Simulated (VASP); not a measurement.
# ZrWSe3 in VASP: a series of runs

Runs on ZrWSe3. Level: PBE. Tasks: single point.

Program: VASP 6.6.1. These are calculated values, not measurements. Logs are shortened: lines on timing, memory, paths and dates and some standing lists are left out, and cuts for length are marked.

### Step 1. The cell of the first run

Symmetry: Pm-3m, No. 221, cubic system. Conventional cell: a = 5.074 Å, b = 5.074 Å, c = 5.074 Å, α = 90.00°, β = 90.00°, γ = 90.00°. Zr (site symmetry m-3m) has 6 Se at 2.54 Å within 3.3 Å. W (site symmetry m-3m) has 12 Se at 3.59 Å and 8 Zr at 4.39 Å within 4.7 Å. Se (site symmetry 4/mmm) has 2 Zr at 2.54 Å within 3.3 Å.

The cell was generated, and may not be a known phase.

### Step 2. Single point, PBE

Input file INCAR:

```
ALGO = Normal
EDIFF = 1E-6
ENCUT = 500
GGA = PE
GGA_COMPAT = False
ISIF = 2
ISMEAR = 0
LASPH = True
LCHARG = True
LELF = True
LREAL = False
LVHAR = True
LWAVE = False
NBANDS = 30
NELM = 120
PREC = Accurate
SIGMA = 0.15
```

Input file KPOINTS:

```
k-points
0
Gamma
  3 3 3
```

Input file POSCAR:

```
ZrWSe3
1.0
    5.0740254948      0.0000000000      0.0000000000
    0.0000000000      5.0740254948      0.0000000000
    0.0000000000      0.0000000000      5.0740254948
Zr W Se
1 1 3
Direct
    0.5000000000      0.5000000000      0.5000000000
    0.0000000000      0.0000000000      0.0000000000
    0.0000000000      0.5000000000      0.5000000000
    0.5000000000      0.0000000000      0.5000000000
    0.5000000000      0.5000000000      0.0000000000
```

Potentials or basis: VASP PAW PBE potentials, release 64 (Zr_sv, W_sv, Se).

Command:

```bash
> cat potpaw_PBE.64/Zr_sv/POTCAR potpaw_PBE.64/W_sv/POTCAR potpaw_PBE.64/Se/POTCAR > POTCAR
> mpirun -np 1 vasp_std > vasp.out
```

OUTCAR:

```text
EDIFF = 1E-6
   ENCUT = 500
   GGA = PE
   ISIF = 2
   ISMEAR = 0
   LASPH = True
   LREAL = False
   NELM = 120
   PREC = Accurate

 ion  position               nearest neighbor table
   1  0.500  0.500  0.500-   3 2.54   4 2.54   5 2.54   5 2.54   4 2.54   3 2.54
   2  0.000  0.000  0.000-
   3  0.000  0.500  0.500-   1 2.54   1 2.54
   4  0.500  0.000  0.500-   1 2.54   1 2.54
   5  0.500  0.500  0.000-   1 2.54   1 2.54

  LATTYP: Found a simple cubic cell.
 ALAT       =     5.0740254948

  Lattice vectors:

 A1 = (   5.0740254948,   0.0000000000,   0.0000000000)
 A2 = (   0.0000000000,   5.0740254948,   0.0000000000)
 A3 = (   0.0000000000,   0.0000000000,   5.0740254948)

Analysis of symmetry for initial positions (statically):
=====================================================================
 Subroutine PRICEL returns:
 Original cell was already a primitive cell.

 Routine SETGRP: Setting up the symmetry group for a
 simple cubic supercell.

 Subroutine GETGRP returns: Found 48 space group operations
 (whereof 48 operations were pure point group operations)
 out of a pool of 48 trial point group operations.

The static configuration has the point symmetry O_h .

Analysis of symmetry for dynamics (positions and initial velocities):
=====================================================================
 Subroutine PRICEL returns:
 Original cell was already a primitive cell.

 Routine SETGRP: Setting up the symmetry group for a
 simple cubic supercell.

 Subroutine GETGRP returns: Found 48 space group operations
 (whereof 48 operations were pure point group operations)
 out of a pool of 48 trial point group operations.

The dynamic configuration has the point symmetry O_h .

 Subroutine INISYM returns: Found 48 space group operations
 (whereof 48 operations are pure point group operations),
 and found     1 'primitive' translations

----------------------------------------------------------------------------------------

                                     Primitive cell

  volume of cell :     130.6345

  direct lattice vectors                    reciprocal lattice vectors
     5.074025495  0.000000000  0.000000000     0.197082179  0.000000000  0.000000000
     0.000000000  5.074025495  0.000000000     0.000000000  0.197082179  0.000000000
     0.000000000  0.000000000  5.074025495     0.000000000  0.000000000  0.197082179

  length of vectors
     5.074025495  5.074025495  5.074025495     0.197082179  0.197082179  0.197082179

  position of ions in fractional coordinates (direct lattice)
     0.500000000  0.500000000  0.500000000
     0.000000000  0.000000000  0.000000000
     0.000000000  0.500000000  0.500000000
     0.500000000  0.000000000  0.500000000
     0.500000000  0.500000000  0.000000000

  ion indices of the primitive-cell ions
   primitive index   ion index
                 1           1
                 2           2
                 3           3
                 4           4
                 5           5

----------------------------------------------------------------------------------------

 KPOINTS: k-points

Automatic generation of k-mesh.
 Grid dimensions read from file:
 generate k-points for:    3    3    3

 Generating k-lattice:

  Cartesian coordinates                     Fractional coordinates (reciprocal lattice)
     0.065694060  0.000000000  0.000000000     0.333333333  0.000000000  0.000000000
     0.000000000  0.065694060  0.000000000     0.000000000  0.333333333  0.000000000
     0.000000000  0.000000000  0.065694060     0.000000000  0.000000000  0.333333333

  Length of vectors
     0.065694060  0.065694060  0.065694060

  Shift w.r.t. Gamma in fractional coordinates (k-lattice)
     0.000000000  0.000000000  0.000000000

 Subroutine IBZKPT returns following result:
 ===========================================

 Found      4 irreducible k-points:

 Following reciprocal coordinates:
            Coordinates               Weight
  0.000000  0.000000  0.000000      1.000000
  0.333333  0.000000  0.000000      6.000000
  0.333333  0.333333  0.000000     12.000000
  0.333333  0.333333  0.333333      8.000000
   k-points           NKPTS =      4   k-points in BZ     NKDIM =      4   number of bands    NBANDS=     30
   number of dos      NEDOS =    301   number of ions     NIONS =      5
   total plane-waves  NPLWV =  64000
   dimension x,y,z NGX =    40 NGY =   40 NGZ =   40
   dimension x,y,z NGXF=    80 NGYF=   80 NGZF=   80
   ions per type =               1   1   3
   NGX,Y,Z   is equivalent  to a cutoff of  13.11, 13.11, 13.11 a.u.
   NGXF,Y,Z  is equivalent  to a cutoff of  26.21, 26.21, 26.21 a.u.
 SYSTEM =  unknown system
   PREC   = accura    normal or accurate (medium, high low for compatibility)
   ISTART =      0    job   : 0-new  1-cont  2-samecut
   ICHARG =      2    charge: 1-file 2-atom 10-const
   ISPIN  =      1    spin polarized calculation?
   LNONCOLLINEAR =      F non collinear calculations
   LSORBIT =      F    spin-orbit coupling
   LASPH  =      T    aspherical Exc in radial PAW
   ENCUT  =  500.0 eV  36.75 Ry    6.06 a.u.   9.25  9.25  9.25*2*pi/ulx,y,z
   NELM   =    120;   NELMIN=  2; NELMDL= -5     # of ELM steps
   EDIFF  = 0.1E-05   stopping-criterion for ELM
   LREAL  =      F    real-space projection
   EDIFFG = 0.1E-04   stopping-criterion for IOM
   NSW    =      0    number of steps for IOM
   IBRION =     -1    ionic relax: 0-MD 1-quasi-New 2-CG
   NFREE  =      0    steps in history (QN), initial steepest desc. (CG)
   ISIF   =      2    stress and relaxation
   ISYM   =      2    0-nonsym 1-usesym 2-fastsym
   POTIM  = 0.5000    time-step for ionic-motion
   TEBEG  =    0.0;   TEEND  =   0.0 temperature during run
   PSTRESS=    0.0 pullay stress
   NELECT =      44.0000    total number of electrons
   NUPDOWN=      -1.0000    fix difference up-down
   EMIN   =  10.00;   EMAX   =-10.00  energy-range for DOS
   EFERMI =   0.00;   METHOD = LEGACY
   ISMEAR =     0;   SIGMA  =   0.15  broadening in eV -4-tet -1-fermi 0-gaus
   EFERMI_NEDOS =   21; number of points for ismear=-14 and -15
   IALGO  =     38    algorithm
   IMIX   =      4    mixing-type and parameters
     AMIX     =   0.40;   BMIX     =  1.00
     AMIX_MAG =   1.60;   BMIX_MAG =  1.00
  volume/ion in A,a.u.               =      26.13       176.31
  Fermi-wavevector in a.u.,A,eV,Ry     =   1.139042  2.152477 17.652426  1.297417
  Thomas-Fermi vector in A             =   2.275746
   LORBIT       =      0    0 simple, 1 ext, 2 COOP (PROOUT), +10 PAW based schemes
   GGA     = PE    functional components
   LHFCALC =     F    Hartree Fock is set to
   AEXX    =    0.0000 exact exchange contribution
   IVDW    =     0    specifies the selected vdW correction
   LEPSILON=     F    determine dielectric tensor
   LRPA    =     F    only Hartree local field effects (RPA)
 non-spin polarized calculation
 Gauss-broadening in eV      SIGMA  =   0.15
  energy-cutoff  :      500.00
  volume of cell :      130.63
 maximum number of plane-waves:      3346
 NGX is ok and might be reduce to    40

 number of electron      43.9999993 magnetization

 Free energy of the ion-electron system (eV)
  ---------------------------------------------------
  ext. energy  EPLUGINS =         0.00000000
  ---------------------------------------------------
  free energy    TOTEN  =       -27.29708124 eV

  energy without entropy =      -27.23247131  energy(sigma->0) =      -27.26477627

 E-fermi :   4.5769     XC(G=0):  -9.7597

 val. band max:        4.4553492815   @ k =   0.3333   0.3333   0.3333
 cond. band min:       4.7055167351   @ k =   0.3333   0.3333   0.0000
 fundamental gap:      0.2501674537
 Fermi energy:         4.5768702711

 k-point     1 :       0.0000    0.0000    0.0000
  band No.  band energies     occupation
      1     -70.3096      2.00000
      2     -44.9403      2.00000
      3     -34.4119      2.00000
      4     -34.4119      2.00000
      5     -34.4119      2.00000
      6     -23.0823      2.00000
      7     -23.0823      2.00000
      8     -23.0823      2.00000
      9      -9.2094      2.00000
     10      -8.1044      2.00000
     11      -8.1044      2.00000
     12       0.7399      2.00000
     13       0.7399      2.00000
     14       0.7399      2.00000
     15       3.0559      2.00000
     16       3.0559      2.00000
     17       3.0559      2.00000
     18       3.3521      2.00000
     19       3.8206      2.00000
     20       3.8206      2.00000
     21       3.8206      2.00000
     22       3.8678      2.00000
     23       3.8678      2.00000
     24       3.8678      2.00000
     25       4.0649      2.00000
     26       4.0649      2.00000
     27       5.1160      0.00000
     28       5.1160      0.00000
     29       5.1160      0.00000
     30       6.9585      0.00000

 k-point     2 :       0.3333    0.0000    0.0000
  band No.  band energies     occupation
      1     -70.3096      2.00000
      2     -44.9404      2.00000
      3     -34.4122      2.00000
      4     -34.4119      2.00000
      5     -34.4119      2.00000
      6     -23.0966      2.00000
      7     -23.0816      2.00000
      8     -23.0816      2.00000
      9      -8.9333      2.00000
     10      -8.0857      2.00000
     11      -8.0258      2.00000
     12      -0.0228      2.00000
     13       0.9144      2.00000
     14       0.9144      2.00000
     15       1.2851      2.00000
     16       1.7879      2.00000
     17       1.7879      2.00000
     18       2.1763      2.00000
     19       3.4340      2.00000
     20       3.4340      2.00000
     21       4.1257      1.99998
     22       4.3666      1.95256
     23       4.8005      0.03502
     24       5.0853      0.00000
     25       5.1318      0.00000
     26       5.1318      0.00000
     27       5.3640      0.00000
     28       6.5410      0.00000
     29       6.5410      0.00000
     30       6.9229      0.00000

 k-point     3 :       0.3333    0.3333    0.0000
  band No.  band energies     occupation
      1     -70.3096      2.00000
      2     -44.9405      2.00000
      3     -34.4122      2.00000
      4     -34.4122      2.00000
      5     -34.4119      2.00000
      6     -23.0959      2.00000
      7     -23.0958      2.00000
      8     -23.0809      2.00000
      9      -8.6467      2.00000
     10      -8.0146      2.00000
     11      -7.9813      2.00000
     12      -0.4075      2.00000
     13       0.0658      2.00000
     14       0.4414      2.00000
     15       1.0329      2.00000
     16       1.4776      2.00000
     17       1.8945      2.00000
     18       2.2114      2.00000
     19       2.5189      2.00000
     20       3.5248      2.00000
     21       4.3375      1.97598
     22       4.7055      0.22517
     23       4.7341      0.13830
     24       4.9825      0.00013
     25       5.0149      0.00004
     26       5.4138      0.00000
     27       6.6239      0.00000
     28       6.6424      0.00000
     29       7.4407      0.00000
     30       7.6233      0.00000

 k-point     4 :       0.3333    0.3333    0.3333
  band No.  band energies     occupation
      1     -70.3096      2.00000
      2     -44.9405      2.00000
      3     -34.4121      2.00000
      4     -34.4121      2.00000
      5     -34.4121      2.00000
      6     -23.0952      2.00000
      7     -23.0951      2.00000
      8     -23.0951      2.00000
      9      -8.2937      2.00000
     10      -7.9620      2.00000
     11      -7.9620      2.00000
     12      -0.5384      2.00000
     13       0.0583      2.00000
     14       0.2251      2.00000
     15       0.2251      2.00000
     16       0.5879      2.00000
     17       0.5879      2.00000
     18       3.3044      2.00000
     19       3.3044      2.00000
     20       3.9814      2.00000
     21       4.0397      2.00000
     22       4.4553      1.74810
     23       4.4553      1.74809
     24       4.8846      0.00371
     25       5.2692      0.00000
     26       5.2692      0.00000
     27       6.5254      0.00000
     28       6.8546      0.00000
     29       6.8546      0.00000
     30       9.8093      0.00000

------------------------ aborting loop because EDIFF is reached ----------------------------------------

  FORCE on cell =-STRESS in cart. coord.  units (eV):
  Direction    XX          YY          ZZ          XY          YZ          ZX
  --------------------------------------------------------------------------------------
  -------------------------------------------------------------------------------------
  Total       -0.1971464     -0.1971464     -0.1971464     -0.0000000     -0.0000000     -0.0000000
  in kB       -2.4179172     -2.4179172     -2.4179172     -0.0000000     -0.0000000     -0.0000000
  external PRESSURE =      -2.4179172 kB  Pullay stress =       0.0000000 kB

 VOLUME and BASIS-vectors are now :
 -----------------------------------------------------------------------------
  energy-cutoff  :      500.00
  volume of cell :      130.63
      direct lattice vectors                 reciprocal lattice vectors
     5.074025495  0.000000000  0.000000000     0.197082179  0.000000000  0.000000000
     0.000000000  5.074025495  0.000000000     0.000000000  0.197082179  0.000000000
     0.000000000  0.000000000  5.074025495     0.000000000  0.000000000  0.197082179

 POSITION                                       TOTAL-FORCE (eV/Angst)
 -----------------------------------------------------------------------------------
      2.53701      2.53701      2.53701         0.000000      0.000000      0.000000
      0.00000      0.00000      0.00000         0.000000      0.000000      0.000000
      0.00000      2.53701      2.53701         0.000000      0.000000      0.000000
      2.53701      0.00000      2.53701         0.000000      0.000000      0.000000
      2.53701      2.53701      0.00000         0.000000      0.000000      0.000000
 -----------------------------------------------------------------------------------
    total drift:                                0.000000      0.000000     -0.000000

  FREE ENERGIE OF THE ION-ELECTRON SYSTEM (eV)
  ---------------------------------------------------
  free  energy   TOTEN  =       -27.2970812390 eV

  energy  without entropy=      -27.2324713097  energy(sigma->0) =      -27.26477627
```

It took 37 s on 1 thread of Intel Xeon 8481C, shared host; peak memory 0.24 GiB.

Results:

| Item | Value |
| --- | --- |
| Free energy | -27.2971 eV |
| Pressure | -0.2 GPa |
| Band gap on the k mesh | zero (bands 22 and 23 overlap by 0.84 eV) |

Levels at points of the mesh, in eV from the Fermi level:
| k point | band 18 | band 19 | band 20 | band 21 | band 22 | band 23 | band 24 | band 25 | band 26 | band 27 |
| --- | --- | --- | --- | --- | --- | --- | --- | --- | --- | --- |
| (0.00, 0.00, 0.00) | -1.22 | -0.76 | -0.76 | -0.76 | -0.71 | -0.71 | -0.71 | -0.51 | -0.51 | 0.54 |

Caveat: the k points lie up to 0.41 Å⁻¹ apart, too coarse for converged energies and pressures of a metal; spin-orbit coupling is left out, which moves the levels of the heavy elements.

(Part 1 of 2 ends here.)

The gap in the log of VASP goes by the Fermi energy; the results here count the filled bands.